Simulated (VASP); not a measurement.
# CuF3 (Pm-3m) in VASP: single point with PBE+U

Aim: the single point of CuF3 with PBE+U.

All numbers are computed with VASP 6.6.1; they aren't measurements. Logs are shortened: lines on timing, memory, paths and dates and some standing lists are left out, and cuts for length are marked.

### 1 The cell of the first run

Symmetry: Pm-3m, No. 221, cubic system. Conventional cell: a = 3.774 Å, b = 3.774 Å, c = 3.774 Å, α = 90.00°, β = 90.00°, γ = 90.00°. Cu (site symmetry m-3m) has 6 F at 1.89 Å within 2.5 Å. Within 2.5 Å of F (site symmetry 4/mmm) lie 2 Cu at 1.89 Å.

### 2 Single point, PBE+U, collinear spin

POSCAR

```
CuF3
1.0
    3.7740854100      0.0000000000      0.0000000000
    0.0000000000      3.7740854100      0.0000000000
    0.0000000000      0.0000000000      3.7740854100
Cu F
1 3
Direct
    0.0000000000      0.0000000000      0.0000000000
    0.5000000000      0.0000000000      0.0000000000
    0.0000000000      0.5000000000      0.0000000000
    0.0000000000      0.0000000000      0.5000000000
```

INCAR.step1

```
PREC = Accurate
ENCUT = 520
EDIFF = 1E-6
ISMEAR = -1
SIGMA = 0.1
LREAL = F
LASPH = T
NELM = 200
ALGO = Normal
ISIF = 2
LWAVE = F
LCHARG = T
ISPIN = 2
MAGMOM = 1 0 0 0
LMAXMIX = 4
LDAU = T
LDAUTYPE = 2
LDAUL = 2 -1
LDAUU = 5.48 0
LDAUJ = 0 0
LDAUPRINT = 1
GGA = PE
NBANDS = 28
GGA_COMPAT = F
NEDOS = 2001
LORBIT = 11
```

KPOINTS.step1

```
Automatic mesh
0
Gamma
  6 6 6
```

INCAR.step2

```
PREC = Accurate
ENCUT = 520
EDIFF = 1E-6
ISMEAR = -5
SIGMA = 0.1
LREAL = F
LASPH = T
NELM = 200
ALGO = Normal
ISIF = 2
LWAVE = F
LCHARG = F
ISPIN = 2
MAGMOM = 1 0 0 0
LORBIT = 11
LMAXMIX = 4
LDAU = T
LDAUTYPE = 2
LDAUL = 2 -1
LDAUU = 5.48 0
LDAUJ = 0 0
LDAUPRINT = 1
GGA = PE
NEDOS = 2001
ICHARG = 11
GGA_COMPAT = F
```

KPOINTS.step2

```
Automatic mesh
0
Gamma
  9 9 9
```

Potentials or basis: VASP PAW PBE potentials, release 64 (Cu, F).

Launch:

```bash
$ cat potpaw_PBE.64/Cu/POTCAR potpaw_PBE.64/F/POTCAR > POTCAR
$ cp INCAR.step1 INCAR
$ cp KPOINTS.step1 KPOINTS
$ mpirun -np 1 vasp_std > vasp.out
$ cp INCAR.step2 INCAR
$ cp KPOINTS.step2 KPOINTS
$ mpirun -np 1 vasp_std > vasp.out
```

OUTCAR:

```text
PREC = Accurate
   ENCUT = 520
   EDIFF = 1E-6
   ISMEAR = -5
   LREAL = F
   LASPH = T
   NELM = 200
   ISIF = 2
   ISPIN = 2
   LORBIT = 11
   GGA = PE
   ICHARG = 11

 ion  position               nearest neighbor table
   1  0.000  0.000  0.000-   2 1.89   3 1.89   4 1.89   4 1.89   3 1.89   2 1.89
   2  0.500  0.000  0.000-   1 1.89   1 1.89
   3  0.000  0.500  0.000-   1 1.89   1 1.89
   4  0.000  0.000  0.500-   1 1.89   1 1.89

  LATTYP: Found a simple cubic cell.
 ALAT       =     3.7740854100

  Lattice vectors:

 A1 = (   3.7740854100,   0.0000000000,   0.0000000000)
 A2 = (   0.0000000000,   3.7740854100,   0.0000000000)
 A3 = (   0.0000000000,   0.0000000000,   3.7740854100)

Analysis of symmetry for initial positions (statically):
=====================================================================
 Subroutine PRICEL returns:
 Original cell was already a primitive cell.

 Routine SETGRP: Setting up the symmetry group for a
 simple cubic supercell.

 Subroutine GETGRP returns: Found 48 space group operations
 (whereof 48 operations were pure point group operations)
 out of a pool of 48 trial point group operations.

The static configuration has the point symmetry O_h .

Analysis of symmetry for dynamics (positions and initial velocities):
=====================================================================
 Subroutine PRICEL returns:
 Original cell was already a primitive cell.

 Routine SETGRP: Setting up the symmetry group for a
 simple cubic supercell.

 Subroutine GETGRP returns: Found 48 space group operations
 (whereof 48 operations were pure point group operations)
 out of a pool of 48 trial point group operations.

The dynamic configuration has the point symmetry O_h .

Analysis of structural, dynamic, and magnetic symmetry:
=====================================================================
 Subroutine PRICEL returns:
 Original cell was already a primitive cell.

 Routine SETGRP: Setting up the symmetry group for a
 simple cubic supercell.

 Subroutine GETGRP returns: Found 48 space group operations
 (whereof 48 operations were pure point group operations)
 out of a pool of 48 trial point group operations.

The overall configuration has the point symmetry O_h .

 Subroutine INISYM returns: Found 48 space group operations
 (whereof 48 operations are pure point group operations),
 and found     1 'primitive' translations

----------------------------------------------------------------------------------------

                                     Primitive cell

  volume of cell :      53.7570

  direct lattice vectors                    reciprocal lattice vectors
     3.774085410  0.000000000  0.000000000     0.264964857  0.000000000  0.000000000
     0.000000000  3.774085410  0.000000000     0.000000000  0.264964857  0.000000000
     0.000000000  0.000000000  3.774085410     0.000000000  0.000000000  0.264964857

  length of vectors
     3.774085410  3.774085410  3.774085410     0.264964857  0.264964857  0.264964857

  position of ions in fractional coordinates (direct lattice)
     0.000000000  0.000000000  0.000000000
     0.500000000  0.000000000  0.000000000
     0.000000000  0.500000000  0.000000000
     0.000000000  0.000000000  0.500000000

  ion indices of the primitive-cell ions
   primitive index   ion index
                 1           1
                 2           2
                 3           3
                 4           4
[... 76 lines left out ...]
   EDIFFG = 0.1E-04   stopping-criterion for IOM
   NSW    =      0    number of steps for IOM
   IBRION =     -1    ionic relax: 0-MD 1-quasi-New 2-CG
   NFREE  =      0    steps in history (QN), initial steepest desc. (CG)
   ISIF   =      2    stress and relaxation
   ISYM   =      2    0-nonsym 1-usesym 2-fastsym
   POTIM  = 0.5000    time-step for ionic-motion
   TEBEG  =    0.0;   TEEND  =   0.0 temperature during run
   PSTRESS=    0.0 pullay stress
   NELECT =      32.0000    total number of electrons
   NUPDOWN=      -1.0000    fix difference up-down
   EMIN   =  10.00;   EMAX   =-10.00  energy-range for DOS
   EFERMI =   0.00;   METHOD = LEGACY
   ISMEAR =    -5;   SIGMA  =   0.10  broadening in eV -4-tet -1-fermi 0-gaus
   EFERMI_NEDOS =   21; number of points for ismear=-14 and -15
   IALGO  =     38    algorithm
   IMIX   =      4    mixing-type and parameters
     AMIX     =   0.40;   BMIX     =  1.00
     AMIX_MAG =   1.60;   BMIX_MAG =  1.00
  volume/ion in A,a.u.               =      13.44        90.69
  Fermi-wavevector in a.u.,A,eV,Ry     =   1.377145  2.602427 25.803846  1.896529
  Thomas-Fermi vector in A             =   2.502325
   LORBIT       =     11    0 simple, 1 ext, 2 COOP (PROOUT), +10 PAW based schemes
 LDA+U is selected, type is set to LDAUTYPE =  2
   angular momentum for each species LDAUL =     2   -1
   U (eV)           for each species LDAUU =   5.5  0.0
   J (eV)           for each species LDAUJ =   0.0  0.0
   GGA     = PE    functional components
   LHFCALC =     F    Hartree Fock is set to
   AEXX    =    0.0000 exact exchange contribution
   IVDW    =     0    specifies the selected vdW correction
   LEPSILON=     F    determine dielectric tensor
   LRPA    =     F    only Hartree local field effects (RPA)
 spin polarized calculation
 Fermi weights with tetrahedron method with Bloechl corrections
  energy-cutoff  :      520.00
  volume of cell :       53.76
 maximum number of plane-waves:      1463

atom =   1  type =  1  l = 2

 onsite density matrix

spin component  1

  0.9895 -0.0000  0.0000  0.0000 -0.0000
 -0.0000  0.9895  0.0000  0.0000 -0.0000
  0.0000  0.0000  1.0281  0.0000  0.0000
  0.0000  0.0000  0.0000  0.9895 -0.0000
 -0.0000 -0.0000  0.0000 -0.0000  1.0281

spin component  2

  0.9888 -0.0000 -0.0000  0.0000  0.0000
 -0.0000  0.9888 -0.0000  0.0000  0.0000
 -0.0000 -0.0000  0.4550 -0.0000  0.0000
  0.0000  0.0000 -0.0000  0.9888  0.0000
  0.0000  0.0000  0.0000  0.0000  0.4550

 occupancies and eigenvectors

  o =  0.4550  v =  0.0000  0.0000  0.0000  0.0000  0.0000  0.0000 -0.0000 -0.0000  0.0000  1.0000      0.0000  0.0000  0.0000  0.0000  0.0000  0.0000  0.0000  0.0000  0.0000  0.0000
  o =  0.4550  v =  0.0000  0.0000  0.0000  0.0000  0.0000  0.0000 -0.0000 -1.0000 -0.0000 -0.0000      0.0000  0.0000  0.0000  0.0000  0.0000  0.0000  0.0000  0.0000  0.0000  0.0000
  o =  0.9888  v =  0.0000  0.0000  0.0000  0.0000  0.0000  0.0000  0.9899 -0.0000 -0.1420  0.0000      0.0000  0.0000  0.0000  0.0000  0.0000  0.0000  0.0000  0.0000  0.0000  0.0000
  o =  0.9888  v =  0.0000  0.0000  0.0000  0.0000  0.0000  0.0000  0.1420 -0.0000  0.9899 -0.0000      0.0000  0.0000  0.0000  0.0000  0.0000  0.0000  0.0000  0.0000  0.0000  0.0000
  o =  0.9888  v =  0.0000  0.0000  0.0000  0.0000  0.0000  1.0000  0.0000  0.0000  0.0000  0.0000      0.0000  0.0000  0.0000  0.0000  0.0000  0.0000  0.0000  0.0000  0.0000  0.0000
  o =  0.9895  v =  0.0000 -0.2229 -0.0000 -0.9748 -0.0000  0.0000  0.0000  0.0000  0.0000  0.0000      0.0000  0.0000  0.0000  0.0000  0.0000  0.0000  0.0000  0.0000  0.0000  0.0000
  o =  0.9895  v =  0.0000 -0.9748 -0.0000  0.2229  0.0000  0.0000  0.0000  0.0000  0.0000  0.0000      0.0000  0.0000  0.0000  0.0000  0.0000  0.0000  0.0000  0.0000  0.0000  0.0000
  o =  0.9895  v =  1.0000  0.0000  0.0000  0.0000  0.0000  0.0000  0.0000  0.0000  0.0000  0.0000      0.0000  0.0000  0.0000  0.0000  0.0000  0.0000  0.0000  0.0000  0.0000  0.0000
  o =  1.0281  v =  0.0000 -0.0000 -0.0000  0.0000 -1.0000  0.0000  0.0000  0.0000  0.0000  0.0000      0.0000  0.0000  0.0000  0.0000  0.0000  0.0000  0.0000  0.0000  0.0000  0.0000
  o =  1.0281  v =  0.0000  0.0000 -1.0000  0.0000  0.0000  0.0000  0.0000  0.0000  0.0000  0.0000      0.0000  0.0000  0.0000  0.0000  0.0000  0.0000  0.0000  0.0000  0.0000  0.0000

 number of electron      31.9999950 magnetization       1.8621236

 Free energy of the ion-electron system (eV)
  ---------------------------------------------------
  ext. energy  EPLUGINS =         0.00000000
  ---------------------------------------------------
  free energy    TOTEN  =       -12.28590723 eV

  energy without entropy =      -12.28590723  energy(sigma->0) =      -12.28590723

 E-fermi :  -2.6973     XC(G=0):  -8.8914

 val. band max:       -2.6788210309   @ k =   0.4444   0.4444   0.4444
 cond. band min:      -2.7589101578   @ k =   0.3333   0.1111   0.0000
 fundamental gap:     -0.0800891269
 Fermi energy:        -2.6972929380

 spin component 1

 k-point     1 :       0.0000    0.0000    0.0000
  band No.  band energies     occupation
      1     -24.0641      1.00000
      2     -23.2355      1.00000
      3     -23.2355      1.00000
      4      -8.3442      1.00000
      5      -8.3442      1.00000
      6      -7.9015      1.00000
[... 1145 lines left out ...]
     20      11.7748      0.00000
     21      12.5531      0.00000

 [... further k-points ...]

------------------------ aborting loop because EDIFF is reached ----------------------------------------

  FORCE on cell =-STRESS in cart. coord.  units (eV):
  Direction    XX          YY          ZZ          XY          YZ          ZX
  --------------------------------------------------------------------------------------
  -------------------------------------------------------------------------------------
  Total       -4.6420796     -4.6420796     -4.6420796     -0.0000000      0.0000000     -0.0000000
  in kB     -138.3528139   -138.3528139   -138.3528139     -0.0000000      0.0000000     -0.0000000
  external PRESSURE =    -138.3528139 kB  Pullay stress =       0.0000000 kB

 VOLUME and BASIS-vectors are now :
 -----------------------------------------------------------------------------
  energy-cutoff  :      520.00
  volume of cell :       53.76
      direct lattice vectors                 reciprocal lattice vectors
     3.774085410  0.000000000  0.000000000     0.264964857  0.000000000  0.000000000
     0.000000000  3.774085410  0.000000000     0.000000000  0.264964857  0.000000000
     0.000000000  0.000000000  3.774085410     0.000000000  0.000000000  0.264964857

 POSITION                                       TOTAL-FORCE (eV/Angst)
 -----------------------------------------------------------------------------------
      0.00000      0.00000      0.00000         0.000000      0.000000      0.000000
      1.88704      0.00000      0.00000         0.000000      0.000000      0.000000
      0.00000      1.88704      0.00000         0.000000      0.000000      0.000000
      0.00000      0.00000      1.88704         0.000000      0.000000      0.000000
 -----------------------------------------------------------------------------------
    total drift:                               -0.000000      0.000000     -0.000000

  FREE ENERGIE OF THE ION-ELECTRON SYSTEM (eV)
  ---------------------------------------------------
  free  energy   TOTEN  =       -12.2859072260 eV

  energy  without entropy=      -12.2859072260  energy(sigma->0) =      -12.28590723

 total charge

# of ion       s       p       d       tot
------------------------------------------
    1        0.335   0.464   8.815   9.614
    2        1.737   4.346   0.000   6.084
    3        1.737   4.346   0.000   6.084
    4        1.737   4.346   0.000   6.084
--------------------------------------------------
tot          5.546  13.503   8.815  27.865

 magnetization (x)

# of ion       s       p       d       tot
------------------------------------------
    1        0.010   0.020   1.240   1.270
    2        0.007   0.216   0.000   0.223
    3        0.007   0.216   0.000   0.223
    4        0.007   0.216   0.000   0.223
--------------------------------------------------
tot          0.030   0.669   1.240   1.939
```

It took 1.7 min on 1 thread of Intel Xeon 8481C, shared host; peak memory 0.2 GiB.

What came out:

* Net moment: 1.86 μB per cell
* Site moments: Cu +1.27; F +0.22 μB
* Valence electrons inside the program's atomic spheres: Cu 9.61; F 6.08

Eigenvalues of the final occupation matrices:
| site | spin | trace | eigenvalues |
| --- | --- | --- | --- |
| site 1 d | 1 | 5.02 | 0.99 0.99 0.99 1.03 1.03 |
| site 1 d | 2 | 3.88 | 0.46 0.46 0.99 0.99 0.99 |

Caveat: a cell with one magnetic atom can't hold antiferromagnetic order, which such compounds often take.
